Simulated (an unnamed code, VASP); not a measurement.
## One calculation of InSb, two programs

```
In Sb
1.0
     0.00000    3.22496    3.22496
     3.22496    0.00000    3.22496
     3.22496    3.22496    0.00000
In Sb
1 1
Direct
  0.00000 0.00000 0.00000
  0.75000 0.75000 0.75000
```

Alike in both runs: functional LDA; k mesh 12 × 12 × 12; occupations gaussian, width 0.1 eV; no spin polarisation.

The unnamed code relaxed the structure, and its values are those at the end. VASP's run is a single point on that final structure, the one shown.

```csv
,VASP,unnamed code
version,VASP 6.6.1,unnamed code
potentials or method,"VASP PAW LDA potentials, release 64 (In_d, Sb), cutoff 500 eV","scalar-relativistic, plane waves, PAW"
valence electrons in the cell,18,28
```

|  | VASP | unnamed code | unnamed code less VASP |
| --- | --- | --- | --- |
| gap on the k mesh at the Fermi level (eV) | none | none | - |
| pressure (GPa) | 0.1 | 0.0 | -0.09 |

LDA's correlation is that of Perdew and Zunger in VASP and of Perdew and Wang (1992) in the unnamed code. A gap of «none» marks a metal or a gap that the smearing closes. VASP's potentials hold 18 valence electrons a cell and the unnamed code's 28, so a difference there can come from the potentials and not from the codes.

Spin-orbit coupling is off throughout.

Cost of the runs:

- unnamed code: 22 s of wall time on 4 threads of an Arm Neoverse V1, started by `dft run input.yaml --threads 4 --pin off --max-ram 10240MiB --backend cpu --events-out ev --progress --plain --runs-dir out`.

Each time is that of a single run on a host shared with other jobs, which can slow it. The unnamed code's time covers its whole relaxation, of 7 steps. The unnamed code was a development build. These times show the scale of the cost.
